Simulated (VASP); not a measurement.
# KI (Fm-3m) in VASP: further runs

The runs below take KI through elastic constants, with PBEsol.

All numbers are computed with VASP 6.6.1; they aren't measurements. Logs are shortened: lines on timing, memory, paths and dates and some standing lists are left out, and cuts for length are marked.

## Step 1: The cell of the first run

Symmetry: Fm-3m, No. 225, cubic system. The conventional cell has a = 6.848 Å, b = 6.848 Å, c = 6.848 Å, α = 90.00°, β = 90.00°, γ = 90.00°. Within 4.5 Å of K (site symmetry m-3m) lie 6 I at 3.42 Å. I (site symmetry m-3m) has 6 K at 3.42 Å within 4.5 Å.

## Step 2: Elastic constants, PBEsol

INCAR reads:

```
  ALGO = Normal
  EDIFF = 1E-8
  ENCUT = 600
  GGA = PS
  IBRION = 6
  ISIF = 3
  ISMEAR = 0
  LASPH = T
  LCHARG = T
  LREAL = F
  LWAVE = F
  NELM = 60
  NFREE = 2
  NSW = 1
  POTIM = 0.015
  PREC = Accurate
  SIGMA = 0.01
```

KPOINTS reads:

```
k-points
0
Gamma
  6 6 6
```

POSCAR reads:

```
KI
1.0
    0.0000000000      3.4240507631      3.4240507631
    3.4240507631      0.0000000000      3.4240507631
    3.4240507631      3.4240507631      0.0000000000
K I
1 1
Direct
    0.0000000000      0.0000000000      0.0000000000
    0.5000000000      0.5000000000      0.5000000000
```

Potentials or basis: VASP PAW PBE potentials, release 64 (K_sv, I).

Command:

```console
$ cat potpaw_PBE.64/K_sv/POTCAR potpaw_PBE.64/I/POTCAR > POTCAR
$ mpirun -np 1 vasp_std > vasp.out
```

OUTCAR:

```text
EDIFF = 1E-8
   ENCUT = 600
   GGA = PS
   IBRION = 6
   ISIF = 3
   ISMEAR = 0
   LASPH = T
   LREAL = F
   NELM = 60
   NFREE = 2
   NSW = 1
   POTIM = 0.015
   PREC = Accurate

 ion  position               nearest neighbor table
   1  0.000  0.000  0.000-   2 3.42   2 3.42   2 3.42   2 3.42   2 3.42   2 3.42
   2  0.500  0.500  0.500-   1 3.42   1 3.42   1 3.42   1 3.42   1 3.42   1 3.42

  LATTYP: Found a face centered cubic cell.
 ALAT       =     6.8481015262

  Lattice vectors:

 A1 = (   0.0000000000,   3.4240507631,   3.4240507631)
 A2 = (   3.4240507631,   0.0000000000,   3.4240507631)
 A3 = (   3.4240507631,   3.4240507631,   0.0000000000)

Analysis of symmetry for initial positions (statically):
=====================================================================
 Subroutine PRICEL returns:
 Original cell was already a primitive cell.

 Routine SETGRP: Setting up the symmetry group for a
 face centered cubic supercell.

 Subroutine GETGRP returns: Found 48 space group operations
 (whereof 48 operations were pure point group operations)
 out of a pool of 48 trial point group operations.

The static configuration has the point symmetry O_h .

Analysis of symmetry for dynamics (positions and initial velocities):
=====================================================================
 Subroutine PRICEL returns:
 Original cell was already a primitive cell.

 Routine SETGRP: Setting up the symmetry group for a
 face centered cubic supercell.

 Subroutine GETGRP returns: Found 48 space group operations
 (whereof 48 operations were pure point group operations)
 out of a pool of 48 trial point group operations.

The dynamic configuration has the point symmetry O_h .

 Subroutine INISYM returns: Found 48 space group operations
 (whereof 48 operations are pure point group operations),
 and found     1 'primitive' translations

[... 1052 lines left out ...]
      3     -11.7900      2.00000
      4     -11.7518      2.00000
      5     -10.3441      2.00000
      6      -1.0989      2.00000
      7      -0.8905      2.00000
      8      -0.4621      2.00000
      9       5.8825      0.00000
     10       7.1951      0.00000
     11       7.2429      0.00000
     12       8.4360      0.00000

 [... further k-points ...]

------------------------ aborting loop because EDIFF is reached ----------------------------------------

  FORCE on cell =-STRESS in cart. coord.  units (eV):
  Direction    XX          YY          ZZ          XY          YZ          ZX
  --------------------------------------------------------------------------------------
  -------------------------------------------------------------------------------------
  Total        0.5311838      0.5287368      0.5287368      0.0000000      0.0000000      0.0000000
  in kB       10.5999743     10.5511432     10.5511432      0.0000000      0.0000000      0.0000000
  external PRESSURE =      10.5674202 kB  Pullay stress =       0.0000000 kB
[... 17 lines left out ...]
  FREE ENERGIE OF THE ION-ELECTRON SYSTEM (eV)
  ---------------------------------------------------
  free  energy   TOTEN  =        -5.7971475239 eV

  energy  without entropy=       -5.7971475239  energy(sigma->0) =       -5.79714752

 INTERNAL STRAIN TENSORS FROM STRAINED CELLS
 ============================================

 INTERNAL STRAIN TENSOR FOR ION    1 for displacements in x,y,z  (eV/Angst):
          X           Y           Z          XY          YZ          ZX
  --------------------------------------------------------------------------------
  x     0.00000    -0.00000    -0.00000     0.00000     0.00000    -0.00000
  y    -0.00000    -0.00000     0.00000     0.00000    -0.00000     0.00000
  z    -0.00000     0.00000    -0.00000     0.00000     0.00000    -0.00000

 INTERNAL STRAIN TENSORS FROM DISPLACED ATOMS
 ============================================

 INTERNAL STRAIN TENSOR FOR ION    1 for displacements in x,y,z  (eV/Angst):
          X           Y           Z          XY          YZ          ZX
  --------------------------------------------------------------------------------
  x     0.00000     0.00000     0.00000     0.00000     0.00000     0.00000
  y     0.00000     0.00000     0.00000     0.00000     0.00000     0.00000
  z     0.00000     0.00000     0.00000     0.00000     0.00000     0.00000

 INTERNAL STRAIN TENSOR FOR ION    2 for displacements in x,y,z  (eV/Angst):
          X           Y           Z          XY          YZ          ZX
  --------------------------------------------------------------------------------
  x     0.00000     0.00000     0.00000     0.00000     0.00000     0.00000
  y     0.00000     0.00000     0.00000     0.00000     0.00000     0.00000
  z     0.00000     0.00000     0.00000     0.00000     0.00000     0.00000

 Eigenvectors and eigenvalues of the dynamical matrix
 ----------------------------------------------------

   1 f  =    3.507005 THz    22.035159 2PiTHz  116.981079 cm-1    14.503799 meV
             X         Y         Z           dx          dy          dz
      0.000000  0.000000  0.000000    -0.874300    0.000000    0.000000
      3.424051  3.424051  3.424051     0.485385    0.000000    0.000000
[... 21 lines left out ...]
   6 f/i=    0.000297 THz     0.001864 2PiTHz    0.009893 cm-1     0.001227 meV
             X         Y         Z           dx          dy          dz
      0.000000  0.000000  0.000000     0.000000   -0.485385    0.000000
      3.424051  3.424051  3.424051     0.000000   -0.874300    0.000000

--------------------------------------------------------------------------------------------------------

 ELASTIC MODULI CONTR FROM IONIC RELAXATION (kBar)
 Direction    XX          YY          ZZ          XY          YZ          ZX
 --------------------------------------------------------------------------------
 XX           0.0000      0.0000      0.0000      0.0000      0.0000      0.0000
 YY           0.0000      0.0000      0.0000      0.0000      0.0000      0.0000
 ZZ           0.0000      0.0000      0.0000      0.0000      0.0000      0.0000
 XY           0.0000      0.0000      0.0000      0.0000      0.0000      0.0000
 YZ           0.0000      0.0000      0.0000      0.0000      0.0000      0.0000
 ZX           0.0000      0.0000      0.0000      0.0000      0.0000      0.0000
 --------------------------------------------------------------------------------

 TOTAL ELASTIC MODULI (kBar)
 Direction    XX          YY          ZZ          XY          YZ          ZX
 --------------------------------------------------------------------------------
 XX         417.0317     35.0275     35.0275      0.0000     -0.0000      0.0000
 YY          35.0275    417.0317     35.0275      0.0000     -0.0000      0.0000
 ZZ          35.0275     35.0275    417.0317     -0.0000      0.0000      0.0000
 XY           0.0000      0.0000     -0.0000     30.5539      0.0000      0.0000
 YZ          -0.0000     -0.0000      0.0000      0.0000     30.5539      0.0000
 ZX           0.0000      0.0000      0.0000      0.0000      0.0000     30.5539
 --------------------------------------------------------------------------------
```

It took 5.7 min on 1 thread of Intel Xeon 6975P-C (Granite Rapids), shared host; peak memory 0.33 GiB.

What came out:

```yaml
Elastic_constants_C11_C12_C44: 43, 5, 3 GPa
Voigt_bulk_modulus: 17 GPa
Highest_phonon_frequency_at_Γ_LO-TO_splitting_left_out: 117 cm⁻¹
```

Phonon frequencies in cm⁻¹ (negative: imaginary):
| q point | frequencies |
| --- | --- |
| (0.000, 0.000, 0.000) | 0 0 0 117 117 117 |

Elastic tensor in Voigt notation (GPa, in the Cartesian axes of the cell as first typed):
```
43  5  5  0  0  0
 5 43  5  0  0  0
 5  5 43  0  0  0
 0  0  0  3  0  0
 0  0  0  0  3  0
 0  0  0  0  0  3
```

Clamped-ion elastic tensor (GPa):
```
43  5  5  0  0  0
 5 43  5  0  0  0
 5  5 43  0  0  0
 0  0  0  3  0  0
 0  0  0  0  3  0
 0  0  0  0  0  3
```

On the elastic constants: the cell is under a pressure of 1.1 GPa, the mean of the first three numbers on the first "in kB" line of OUTCAR. That line isn't among those quoted here. With IBRION = 6, VASP's tables follow a convention in which the nine constants of the upper-left block (C11, C12, …, C33) lack the cell's pressure, while stability, moduli and sound speeds follow from the slopes of stress against strain, which include it. So 1.1 GPa was added to those nine, and the others, such as C44, are unchanged. That makes C11 43 GPa in place of 42, and the Voigt bulk modulus 17 GPa in place of 16. The table in the OUTCAR excerpt is as VASP printed it.

Caveat: the cell is under stress, which shifts elastic constants; the PAW data sets were made with another functional, which shifts forces and pressure a little; spin-orbit coupling is left out, which moves the levels of the heavy elements.

## Step 3: Elastic constants, PBEsol

This run uses another cell than the first one, of 42.97 Å³/atom.

INCAR reads:

```
SYSTEM = KI
ALGO = Normal ; EDIFF = 1E-8
ENCUT = 600 ; GGA = PS
IBRION = 6 ; ISIF = 3
ISMEAR = 0 ; LASPH = .TRUE.
LCHARG = .FALSE. ; LREAL = .FALSE.
LWAVE = .FALSE. ; NELM = 100
NFREE = 2 ; NSW = 1
POTIM = 0.015 ; PREC = Accurate
SIGMA = 0.01
```

KPOINTS reads:

```
k-points
0
G
  6 6 6
  0 0 0
```

POSCAR reads:

```
KI
1.0
    0.0000000000      3.5024818114      3.5024818114
    3.5024818114      0.0000000000      3.5024818114
    3.5024818114      3.5024818114      0.0000000000
K I
1 1
Direct
    0.0000000000      0.0000000000      0.0000000000
    0.5000000000      0.5000000000      0.5000000000
```

Potentials or basis: VASP PAW PBE potentials, release 64 (K_sv, I).

Command:

```console
$ cat potpaw_PBE.64/K_sv/POTCAR potpaw_PBE.64/I/POTCAR > POTCAR
$ mpirun -np 1 vasp_std > vasp.out
```

Run time: 5.9 min. Hardware: 1 thread of Intel Xeon 6975P-C (Granite Rapids), shared host; peak memory 0.34 GiB.

The run converged. Its results:

* Elastic constants C11, C12, C44: 30, 4, 3 GPa
* Voigt bulk modulus: 13 GPa
* Highest phonon frequency at Γ, LO-TO splitting left out: 100 cm⁻¹

Phonon frequencies in cm⁻¹ (negative: imaginary):
| q point | frequencies |
| --- | --- |
| (0.000, 0.000, 0.000) | 0 0 0 100 100 100 |

Elastic tensor in Voigt notation (GPa, in the Cartesian axes of the cell as first typed):
```
30  4  4  0  0  0
 4 30  4  0  0  0
 4  4 30  0  0  0
 0  0  0  3  0  0
 0  0  0  0  3  0
 0  0  0  0  0  3
```

Clamped-ion elastic tensor (GPa):
```
30  4  4  0  0  0
 4 30  4  0  0  0
 4  4 30  0  0  0
 0  0  0  3  0  0
 0  0  0  0  3  0
 0  0  0  0  0  3
```

On the elastic constants: here the cell is under a pressure of 0.06 GPa, so 0.06 GPa was added to the nine constants of the upper-left block (C11, C12, …, C33).

Caveat: the PAW data sets were made with another functional, which shifts forces and pressure a little; spin-orbit coupling is left out, which moves the levels of the heavy elements.
